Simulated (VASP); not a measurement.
# Si9O16 (a cell with a defect) in VASP: a series of runs, part 2 of 2

VASP 6.6.1.

## 4. Single point, PBE

Input file INCAR:

```
SYSTEM = Si9O16
ALGO     = Normal         ! electronic algorithm
EDIFF    = 1E-6           ! SCF threshold, eV
ENCUT    = 520            ! plane-wave cutoff, eV
GGA      = PE             ! functional
ISIF     = 2              ! what is computed and relaxed
ISMEAR   = -1             ! smearing method
LASPH    = .True.         ! aspherical terms in the spheres
LCHARG   = .True.         ! write CHGCAR
LELF     = .True.         ! ELF
LREAL    = Auto         
LVHAR    = .True.       
LWAVE    = .False.        ! write WAVECAR
NBANDS   = 84             ! bands
NELM     = 80             ! most SCF steps
PREC     = Accurate       ! precision mode
SIGMA    = 0.05           ! smearing width, eV
```

Input file KPOINTS:

```
k-points
0
Gamma
  2 2 2
  0 0 0
```

Input file POSCAR:

```
Si9O16
1.0
   -4.1738000000     -4.1738000000      0.0000000000
    4.1738000000     -4.1738000000      0.0000000000
    0.0000000000      0.0000000000      5.3326000000
Si O
9 16
Direct
    0.4900809814      0.5276247065     -0.0000562577
    0.0163280464      0.4883918731      0.2663053670
    0.4720877857      0.3700943984      0.4718148745
    0.0328837031      0.4864751545      0.7619360162
    0.0205807657      0.0057022378      0.0125829802
    0.5086012746     -0.0077147923      0.2403705510
   -0.0435813887     -0.0218266328      0.5133518359
    0.4973764914      0.0183885189      0.7617859956
    0.6495399875      0.6754636063      0.4820537824
    0.1770448991      0.5568426853      0.0211716611
    0.0289783890      0.1822439983      0.2588043356
    0.7765106138      0.4615697925      0.0022503094
    0.0035099909      0.8027337199      0.2465213967
    0.2190809334      0.4990416407      0.5024753404
    0.0269658345      0.1925703196      0.7636425008
    0.8583784561      0.4717523600      0.5479503432
    0.0230724999      0.7974028463      0.7461088400
    0.7304255115      0.0070080023     -0.0382177549
    0.4720398677      0.7381762423      0.1994524247
    0.3147251905     -0.0028750779     -0.0000187526
    0.4471105467      0.2953064354      0.1948580430
    0.6679285064      0.1294503809      0.5144769906
    0.5122430399      0.7209497341      0.7403893035
    0.3046983564      0.0305596818      0.5090199902
    0.4490632038      0.3412477838      0.7820575329
```

Run with:

```console
$ cat potpaw_PBE.64/Si/POTCAR potpaw_PBE.64/O/POTCAR > POTCAR
$ mpirun -np 1 vasp_std > vasp.out
```

It took 2.5 min on 1 thread of Intel Xeon 6975P-C (Granite Rapids), shared host; peak memory 0.31 GiB.

It converged, with:

```yaml
Free_energy: -171.0988 eV
Pressure: 52.8 GPa
Largest_force: 5.527 eV/Å
Band_gap_on_the_k_mesh: 2.49 eV
```

Forces on the atoms (eV/Å):
```
Si  -1.247 -0.156 -1.103
Si   0.606  1.043 -0.276
Si   0.678 -0.068  3.834
Si  -0.673 -1.439  3.188
Si  -1.037  0.599 -2.087
Si   4.003 -3.779  0.494
Si  -0.085 -1.448 -1.018
Si   0.967  0.001 -0.323
Si  -1.408 -0.703 -0.878
O   -3.474  1.169 -1.662
O    2.729 -0.064  0.415
O   -0.751 -3.576  1.882
O    0.146 -0.048  1.189
O    1.184  0.819 -1.217
O   -0.311  0.160  0.217
O    2.508  0.690 -4.410
O    0.642 -0.013  0.914
O    2.622  1.973  3.089
O   -3.798  2.852  0.776
O    1.261  0.540 -1.449
O   -0.987  0.435 -2.017
O   -0.600 -0.206 -1.186
O    2.058 -0.586  3.242
O   -1.866 -0.719 -0.774
O   -3.168  2.523 -0.842
```

Stress tensor (GPa, compression positive):
```
55.19 -0.06 -3.01
-0.06 44.53 -8.08
-3.01 -8.08 58.74
```

Levels at points of the mesh, in eV from the valence-band top:
| k point | band 62 | band 63 | band 64 | band 65 | band 66 | band 67 | band 68 | band 69 | band 70 | band 71 |
| --- | --- | --- | --- | --- | --- | --- | --- | --- | --- | --- |
| (0.00, 0.00, 0.00) | -3.23 | -2.93 | -2.63 | -1.00 | -0.46 | 2.69 | 2.96 | 3.07 | 3.87 | 4.49 |
| (0.50, 0.00, 0.00) | -3.59 | -3.12 | -2.99 | -0.59 | -0.20 | 2.49 | 3.02 | 3.38 | 4.31 | 5.10 |
| (0.00, 0.50, 0.00) | -3.43 | -3.18 | -3.06 | -0.78 | -0.26 | 2.61 | 3.21 | 3.69 | 4.17 | 4.78 |
| (0.50, 0.50, 0.00) | -3.34 | -3.12 | -2.96 | -0.59 | -0.13 | 2.66 | 3.41 | 3.64 | 4.92 | 5.08 |
| (0.00, 0.00, 0.50) | -3.42 | -3.09 | -2.94 | -0.51 | -0.35 | 2.60 | 3.53 | 3.91 | 4.76 | 5.20 |
| (0.50, 0.00, 0.50) | -3.31 | -3.14 | -2.89 | -0.34 | -0.01 | 2.70 | 3.64 | 4.05 | 4.88 | 5.20 |
| (0.00, 0.50, 0.50) | -3.30 | -3.09 | -3.00 | -0.71 | -0.25 | 2.68 | 3.77 | 4.10 | 5.18 | 5.38 |
| (0.50, 0.50, 0.50) | -3.51 | -3.19 | -3.10 | -0.33 | 0.00 | 2.66 | 3.88 | 4.31 | 5.35 | 5.55 |

Caveat: the k points lie up to 0.59 Å⁻¹ apart; the atoms stand as in a frame of molecular dynamics.

## 5. Single point, PBE

Input file INCAR:

```
PREC = Accurate
ENCUT = 520
EDIFF = 1E-6
ISMEAR = -1
SIGMA = 0.05
LREAL = Auto
LASPH = True
NELM = 60
ALGO = Normal
ISIF = 2
LWAVE = False
LCHARG = False
GGA = PE
NBANDS = 84
```

Input file KPOINTS:

```
regular mesh
0
Gamma
  2 2 2
```

Input file POSCAR:

```
Si9O16
1.0
   -4.1738000000     -4.1738000000      0.0000000000
    4.1738000000     -4.1738000000      0.0000000000
    0.0000000000      0.0000000000      5.3326000000
Si O
9 16
Direct
    0.4925008386      0.4833005894      0.0252409706
    0.0419761369      0.5179931956      0.2526909950
    0.4939743160      0.3821577459      0.5229531561
   -0.0164957593      0.5015693133      0.7526534899
   -0.0085653361     -0.0016411903     -0.0126392379
    0.4545258517     -0.0041688629      0.2494467989
   -0.0025276726      0.0123987733      0.5008063609
    0.5264387369     -0.0202333605      0.7681243671
    0.6221548709      0.7059394317      0.4943554739
    0.2002252144      0.4904164071     -0.0226343622
    0.0285830658      0.2106952897      0.2107039718
    0.8427691792      0.4990536202      0.0092075160
    0.0485408980      0.8125688821      0.2623110678
    0.1986319421      0.4647203987      0.5269662079
   -0.0198500168      0.2024174613      0.7464838915
    0.8386362547      0.5231204178      0.4628886472
    0.0037495807      0.8042910537      0.7174549000
    0.7007283531      0.0096315109      0.0069572066
    0.4744477455      0.7184939384      0.1837940217
    0.3082442858      0.0152259332     -0.0126579905
    0.4458407207      0.2888375102      0.2316130968
    0.6653529158      0.1199027265      0.4868544425
    0.5455819637      0.6874430974      0.7832014402
    0.2889213666      0.0257319469      0.5067696808
    0.5114643730      0.2904906800      0.8147245246
```

Run with:

```console
$ cat potpaw_PBE.64/Si/POTCAR potpaw_PBE.64/O/POTCAR > POTCAR
$ mpirun -np 1 vasp_std > vasp.out
```

Run time: 2.9 min. Hardware: 1 thread of Intel Xeon 6975P-C (Granite Rapids), shared host; peak memory 0.31 GiB.

The run converged. Its results:

```yaml
Free_energy: -170.0216 eV
Pressure: 56.4 GPa
Largest_force: 5.959 eV/Å
Band_gap_on_the_k_mesh: 1.46 eV
```

Forces on the atoms (eV/Å):
```
Si   1.436 -1.489 -2.157
Si  -2.656  1.127 -2.176
Si   0.554  3.438 -0.851
Si  -4.039 -2.318 -1.432
Si   0.160 -2.562  1.247
Si  -0.848 -2.533 -0.103
Si   1.733 -1.732 -2.654
Si   3.151 -0.073 -0.872
Si  -1.464  2.387 -3.287
O    1.049 -2.296  0.656
O   -0.682  3.004  3.587
O    4.999  2.689  1.812
O    1.706  1.069 -2.251
O    0.292 -0.963 -0.973
O   -1.212  1.193 -0.474
O   -1.552 -0.575  1.911
O    0.910  0.002  3.364
O   -2.312 -0.831  1.586
O   -0.494 -0.034  2.449
O    0.403  3.548 -2.709
O    0.046 -1.089  0.238
O   -0.810 -1.296  0.432
O    1.574 -0.097  4.100
O   -1.354 -0.563  1.487
O   -0.590 -0.005 -2.930
```

Stress tensor (GPa, compression positive):
```
47.42 -2.30  0.29
-2.30 58.13  1.02
 0.29  1.02 63.54
```

Levels at points of the mesh, in eV from the valence-band top:
| k point | band 62 | band 63 | band 64 | band 65 | band 66 | band 67 | band 68 | band 69 | band 70 | band 71 |
| --- | --- | --- | --- | --- | --- | --- | --- | --- | --- | --- |
| (0.00, 0.00, 0.00) | -3.89 | -3.79 | -3.19 | -1.47 | -0.90 | 1.57 | 2.42 | 2.85 | 3.11 | 3.29 |
| (0.50, 0.00, 0.00) | -4.17 | -3.93 | -3.58 | -1.21 | -0.52 | 1.51 | 2.66 | 3.07 | 3.36 | 3.48 |
| (0.00, 0.50, 0.00) | -4.51 | -3.92 | -3.52 | -1.21 | -0.88 | 1.56 | 2.76 | 2.87 | 3.33 | 3.82 |
| (0.50, 0.50, 0.00) | -4.12 | -4.04 | -3.58 | -1.19 | -0.50 | 1.46 | 3.00 | 3.40 | 3.78 | 3.83 |
| (0.00, 0.00, 0.50) | -4.04 | -3.90 | -3.41 | -0.85 | -0.48 | 1.78 | 2.14 | 3.47 | 3.71 | 4.23 |
| (0.50, 0.00, 0.50) | -3.98 | -3.81 | -3.51 | -0.86 | -0.10 | 1.81 | 2.17 | 3.85 | 4.25 | 4.36 |
| (0.00, 0.50, 0.50) | -4.14 | -3.87 | -3.41 | -0.97 | -0.38 | 1.76 | 2.30 | 3.49 | 3.67 | 4.30 |
| (0.50, 0.50, 0.50) | -4.30 | -4.22 | -3.63 | -0.89 | 0.00 | 1.75 | 2.39 | 3.96 | 4.28 | 4.41 |

Caveat: the k points lie up to 0.59 Å⁻¹ apart; the atoms stand as in a frame of molecular dynamics.

## 6. The runs side by side

| cell | gap on the mesh (eV) | pressure (GPa) | largest force (eV/Å) |
| --- | --- | --- | --- |
| as given, atomic positions A | 1.57 | 55.5 | 6.66 |
| as given, atomic positions B | 2.52 | 51.6 | 5.85 |
| as given, atomic positions C | 2.49 | 52.8 | 5.53 |
| as given, atomic positions D | 1.46 | 56.4 | 5.96 |

Alike in all rows: task single point; level PBE; potentials or basis VASP PAW PBE potentials, release 64 (Si, O); no spin polarisation; k mesh 2 × 2 × 2; cutoff (eV) 520; smearing fermi-dirac 0.05 eV.

Caveats: all runs use coarse meshes; the atoms stand as in a frame of molecular dynamics (at least some runs).

Total energies depend on the potentials used, so only differences within one code and one set of settings carry meaning.
